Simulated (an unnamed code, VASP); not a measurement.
# One calculation of Zn, two programs

```
Zn
1.0
     2.39056    0.00000    0.00000
    -1.19528    2.07029    0.00000
     0.00000    0.00000    7.81288
Zn
4
Direct
  0.00000 0.00000 0.00000
  0.33333 0.66667 0.25000
  0.00000 0.00000 0.50000
  0.66667 0.33333 0.75000
```

Alike in both runs: task relaxation of cell and atoms; functional PBEsol; k mesh 12 × 12 × 4; occupations gaussian, width 0.1 eV; no spin polarisation.

```csv
,VASP,unnamed code
version,VASP 6.6.1,unnamed code
potentials or method,"VASP PAW PBE potentials, release 64 (Zn)","scalar-relativistic, plane waves, PAW"
plane-wave cutoff (eV),600,420
valence electrons in the cell,48,48
```

```tsv
	VASP	unnamed code	unnamed code less VASP
gap on the k mesh at the Fermi level, each at its own relaxed structure (eV)	none	none	-
relaxed volume (Å³/atom)	14.00	14.03	+0.025
relaxed length of the cell vector where the two differ most in proportion (Å)	2.730	2.732	+0.0021
```

VASP's potentials were made for PBE, not for PBEsol. A gap of «none» marks a metal or a gap that the smearing closes.

Noted on VASP's run: the volume moved by over 15 %.

Time and hardware:

|  | VASP | unnamed code |
| --- | --- | --- |
| wall time | not given | 51 s |
| run on | 1 core | 1 thread |
| processor | Intel Xeon 6975P-C (Granite Rapids) | Arm Neoverse V1 |
| launch command | `mpirun -np 1 vasp_std > vasp.out` | `dft run input.yaml --threads 1 --pin off --max-ram 2560MiB --backend cpu --events-out ev --progress --plain --runs-dir out` |

Each run was timed once on a host shared with other jobs, which can slow it. The unnamed code's time covers its whole relaxation, of 9 steps. The unnamed code was a development build.
